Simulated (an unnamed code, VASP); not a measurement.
**CaF2 in VASP and in the unnamed code**

Contents of INCAR:

```
SYSTEM = CaF2
PREC = Accurate ; ENCUT = 600
EDIFF = 1E-6 ; ISMEAR = 0
SIGMA = 0.05 ; LREAL = .False.
LASPH = .True. ; NELM = 120
ALGO = Normal ; ISIF = 2
LWAVE = .False. ; LCHARG = .False.
GGA = PE ; NBANDS = 60
GGA_COMPAT = .False.
```

KPOINTS

```
Automatic mesh
0
Gamma
  4 4 4
  0 0 0
```

POSCAR

```
CaF2
1.0
    5.4625000000      0.0000000000      0.0000000000
    0.0000000000     -5.4625000000      0.0000000000
    0.0000000000      0.0000000000     -5.4625000000
Ca F
4 8
Direct
    0.0000000000      0.5000000000      0.5000000000
    0.5000000000      0.0000000000      0.5000000000
    0.5000000000      0.5000000000      0.0000000000
    0.0000000000      0.0000000000      0.0000000000
    0.2500000000      0.2500000000      0.2500000000
    0.7500000000      0.7500000000      0.2500000000
    0.7500000000      0.2500000000      0.7500000000
    0.2500000000      0.7500000000      0.7500000000
    0.7500000000      0.7500000000      0.7500000000
    0.2500000000      0.2500000000      0.7500000000
    0.2500000000      0.7500000000      0.2500000000
    0.7500000000      0.2500000000      0.2500000000
```

Input for the unnamed code:

```yaml
crystal:
  lattice:
    - [5.4625, 0.0, 0.0]
    - [0.0, -5.4625, 0.0]
    - [0.0, 0.0, -5.4625]
  atoms:
    - { symbol: Ca, position: [0.0, 0.5, 0.5] }
    - { symbol: Ca, position: [0.5, 0.0, 0.5] }
    - { symbol: Ca, position: [0.5, 0.5, 0.0] }
    - { symbol: Ca, position: [0.0, 0.0, 0.0] }
    - { symbol: F, position: [0.25, 0.25, 0.25] }
    - { symbol: F, position: [0.75, 0.75, 0.25] }
    - { symbol: F, position: [0.75, 0.25, 0.75] }
    - { symbol: F, position: [0.25, 0.75, 0.75] }
    - { symbol: F, position: [0.75, 0.75, 0.75] }
    - { symbol: F, position: [0.25, 0.25, 0.75] }
    - { symbol: F, position: [0.25, 0.75, 0.25] }
    - { symbol: F, position: [0.75, 0.25, 0.25] }
basis:
  ecutwfc: 420
kpoints:
  mp_grid: { grid: [4, 4, 4] }
hamiltonian:
  xc: pbe
scf:
  occupations: { method: gaussian, width: 0.05 }
output:
  forces: true
  stress: true
  eigenvalues: true
```

Alike in both runs: task single point; functional PBE; k mesh 4 × 4 × 4; occupations gaussian, width 0.05 eV; no spin polarisation.

|  | VASP | unnamed code |
| --- | --- | --- |
| version | VASP 6.6.1 | unnamed code |
| potentials or method | VASP PAW PBE potentials, release 64 (Ca_sv, F) | scalar-relativistic, plane waves, PAW |
| plane-wave cutoff (eV) | 600 | 420 |
| valence electrons in the cell | 96 | 96 |

The unnamed code gave:

* gap on the k mesh at the Fermi level (eV): 7.30
* least direct gap on the mesh (eV): 7.30
* pressure (GPa): 2.2

Which values does VASP return?

gap on the k mesh at the Fermi level (eV): 7.28; least direct gap on the mesh (eV): 7.28; pressure (GPa): 2.3.

How long it took:

|  | VASP | unnamed code |
| --- | --- | --- |
| wall time | not given | 4.1 s |
| run on | 1 core | 2 threads |
| processor | virtual AMD Turin | Intel Xeon Platinum 8259CL (Skylake/Cascade Lake) |
| launch command | `mpirun -np 1 vasp_std > vasp.out` | `dft run input.yaml --threads 2 --pin off --max-ram 5120MiB --backend cpu --events-out ev --progress --plain --runs-dir out` |

Each run was timed once on a shared host, so it is rough. A run may also have computed things that aren't shown. The unnamed code was a development build. These times show the scale of the cost.
